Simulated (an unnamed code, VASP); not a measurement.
## Two plane-wave programs on MnH4

```
Mn H
1.0
    -2.19074    2.19074    2.19074
     2.19074   -2.19074    2.19074
     2.19074    2.19074   -2.19074
Mn H
1 4
Direct
  0.00000 0.00000 0.00000
  0.00000 0.00000 0.50000
  0.50000 0.00000 0.00000
  0.50000 0.50000 0.50000
  0.00000 0.50000 0.00000
```

Change from the starting cell: species swapped into the NiHg4 type (Im-3m, No. 229).

Alike in both runs: task relaxation of cell and atoms; functional PBE; k mesh 6 × 6 × 6; occupations gaussian, width 0.1 eV; collinear spin.

```csv
,VASP,unnamed code
version,VASP 6.6.1,unnamed code
potentials or method,"VASP PAW PBE potentials, release 64 (Mn_pv, H), cutoff 600 eV","scalar-relativistic, plane waves, PAW"
valence electrons in the cell,17,19
```

VASP gave:

```
gap on the k mesh at the Fermi level, each at its own relaxed structure (eV)  : none
net moment per atom (μB)                                                      : 0.58
size of the moment on the site where the two differ most (μB)                 : 3.01
relaxed volume (Å³/atom)                                                      : 6.46
relaxed length of the cell vector where the two differ most in proportion (Å) : 3.474
```

What did the unnamed code give for the same quantities?

gap on the k mesh at the Fermi level, each at its own relaxed structure (eV): none; net moment per atom (μB): 0.58; size of the moment on the site where the two differ most (μB): 2.41; relaxed volume (Å³/atom): 6.44; relaxed length of the cell vector where the two differ most in proportion (Å): 3.471.

Site moments also hang on the region over which each program counts them. A gap of «none» marks a metal or a gap that the smearing closes. VASP's potentials hold 17 valence electrons a cell and the unnamed code's 19, so a difference there can come from the potentials and not from the codes.

Noted on VASP's run: the volume moved by over 15 %.

How long it took:

- unnamed code: 8.4 s of wall time on 1 thread of an Arm Neoverse V2, started by `dft run input.yaml --threads 1 --pin off --max-ram 2560MiB --backend cpu --events-out ev --progress --plain --runs-dir out`.

Each time is that of a single run on a shared host, so it is rough. The unnamed code's time covers its whole relaxation, of 6 steps. The unnamed code was a development build. These times show the scale of the cost.
